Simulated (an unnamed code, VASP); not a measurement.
SiC in VASP and in the unnamed code

POSCAR

```
SiC
1.0
    3.1230000000      0.0000000000      0.0000000000
   -1.5615000000      2.7045973360      0.0000000000
    0.0000000000      0.0000000000     28.0000000000
C Si
1 1
Direct
    0.3333333333      0.6666666667      0.5025535714
    0.6666666667      0.3333333333      0.4974464286
```

File INCAR.step1:

```
ALGO = Normal
DIPOL = 0.5 0.5 0.500
EDIFF = 1E-5
ENCUT = 580
GGA = PE
GGA_COMPAT = False
IDIPOL = 3
ISMEAR = 0
LASPH = True
LCHARG = False
LDIPOL = True
LREAL = False
LWAVE = True
NBANDS = 11
NELM = 120
NELMDL = -8
PREC = Accurate
SIGMA = 0.02
```

Contents of INCAR.step2:

```
ALGO = Normal
DIPOL = 0.5 0.5 0.500
EDIFF = 1E-6
ENCUT = 580
GGA_COMPAT = False
IDIPOL = 3
ISIF = 2
ISMEAR = 0
ISTART = 1
LASPH = True
LCHARG = False
LDIPOL = True
LMIXTAU = True
LREAL = False
LWAVE = False
METAGGA = R2SCAN
NBANDS = 11
NELM = 120
PREC = Accurate
SIGMA = 0.02
```

The input KPOINTS:

```
k-points
0
Gamma
  9 9 1
```

Input for the unnamed code:

```yaml
crystal:
  lattice:
    - [3.123, 0.0, 0.0]
    - [-1.5615, 2.704597336, 0.0]
    - [0.0, 0.0, 28.0]
  atoms:
    - { symbol: C, position: [0.3333333333, 0.6666666667, 0.5025535714] }
    - { symbol: Si, position: [0.6666666667, 0.3333333333, 0.4974464286] }
  periodic: [true, true, false]
basis:
  ecutwfc: 500
kpoints:
  mp_grid: { grid: [9, 9, 1] }
hamiltonian:
  xc: r2scan
scf:
  occupations: { method: gaussian, width: 0.02 }
output:
  forces: true
  stress: true
  eigenvalues: true
  write_density: true
  write_potential: true
  elf: true
  volumetric_format: npy
```

Alike in both runs: task single point; functional r2SCAN; k mesh 9 × 9 × 1; occupations gaussian, width 0.02 eV; no spin polarisation.

|  | VASP | unnamed code |
| --- | --- | --- |
| version | VASP 6.6.1 | unnamed code |
| potentials or method | VASP PAW PBE potentials, release 64 (C, Si), cutoff 580 eV | scalar-relativistic, plane waves, PAW |
| valence electrons in the cell | 8 | 8 |

VASP gave:

| Property | Result |
| --- | --- |
| gap on the k mesh at the Fermi level (eV) | 2.60 |
| least direct gap on the mesh (eV) | 2.60 |
| rms of the force components (eV/Å) | 0.529 |

Task: Estimate the unnamed code's values.

Result: gap on the k mesh at the Fermi level (eV): 2.62; least direct gap on the mesh (eV): 2.62; rms of the force components (eV/Å): 0.524.

VASP's potentials were made for PBE, not for r2SCAN. Atom by atom the forces differ by 0.005 eV/Å (rms over components). The unnamed code's warnings: xc potential rough in thin density.

Cost of the runs:

- unnamed code: 14 s of wall time on 1 thread of an Arm Neoverse V1, started by `dft run input.yaml --threads 1 --pin off --max-ram 3072MiB --backend cpu --events-out ev --progress --plain --runs-dir out`.

Each run was timed once on a shared host, so it is rough. A time includes anything else that the run computed. The unnamed code was a development build.
